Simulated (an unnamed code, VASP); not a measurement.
# Yb in VASP and in the unnamed code

Contents of INCAR:

```
  ALGO = Normal
  EDIFF = 1E-6
  ENCUT = 520
  GGA = PS
  ISIF = 2
  ISMEAR = -1
  LASPH = T
  LCHARG = F
  LREAL = F
  LWAVE = F
  NBANDS = 18
  NELM = 100
  PREC = Accurate
  SIGMA = 0.03
```

KPOINTS

```
k-points
0
Gamma
  12 12 12
```

File POSCAR:

```
Yb
1.0
    0.0000000000      2.7246250000      2.7246250000
    2.7246250000      0.0000000000      2.7246250000
    2.7246250000      2.7246250000      0.0000000000
Yb
1
Direct
    0.0000000000      0.0000000000      0.0000000000
```

Input for the unnamed code:

```yaml
crystal:
  lattice:
    - [0.0, 2.724625, 2.724625]
    - [2.724625, 0.0, 2.724625]
    - [2.724625, 2.724625, 0.0]
  atoms:
    - { symbol: Yb, position: [0.0, 0.0, 0.0] }
kpoints:
  mp_grid: { grid: [12, 12, 12] }
  band_path:
    path:
      - [0.0, 0.0, 0.0]
      - [0.5, 0.0, 0.5]
      - [0.625, 0.25, 0.625]
      - [0.375, 0.375, 0.75]
      - [0.0, 0.0, 0.0]
      - [0.5, 0.5, 0.5]
      - [0.5, 0.25, 0.75]
      - [0.5, 0.0, 0.5]
    npoints: 14
scf:
  occupations: { method: fermi_dirac, width: 0.03 }
hamiltonian:
  xc: pbesol
  pseudopotentials: { kind: all_electron, lapw: { basis_error: 0.001 } }
output:
  forces: true
  stress: true
  eigenvalues: true
  fatbands: true
  populations: true
  dos: { projected: true, de: 0.2, e_range: [-14, 8] }
```

Alike in both runs: task single point; functional PBEsol; k mesh 12 × 12 × 12; occupations fermi-dirac, width 0.03 eV; no spin polarisation.

|  | VASP | unnamed code |
| --- | --- | --- |
| version | VASP 6.6.1 | unnamed code |
| potentials or method | VASP PAW PBE potentials, release 64 (Yb), cutoff 520 eV | all-electron LAPW, scalar-relativistic |

The unnamed code gave:

| Item | Value |
| --- | --- |
| pressure (GPa) | -3.2 |

**Question.** Which values does VASP return?

**Answer.** Pressure (GPa): -2.7.

VASP's potentials were made for PBE, not for PBEsol. The unnamed code ran all-electron here, and VASP with PAW potentials.

Spin-orbit coupling is off throughout.

How long it took:

|  | VASP | unnamed code |
| --- | --- | --- |
| wall time | not given | 25 s |
| run on | 1 core | 1 thread |
| processor | Intel Xeon Platinum 8259CL (Skylake/Cascade Lake) | not recorded |
| launch command | `mpirun -np 1 vasp_std > vasp.out` | `dft run input.yaml --threads 1 --pin off --max-ram 3072MiB --backend cpu --events-out ev --progress --plain --runs-dir out` |

Each run was timed once on a host shared with other jobs, which can slow it. A time includes anything else that the run computed. The unnamed code was a development build.
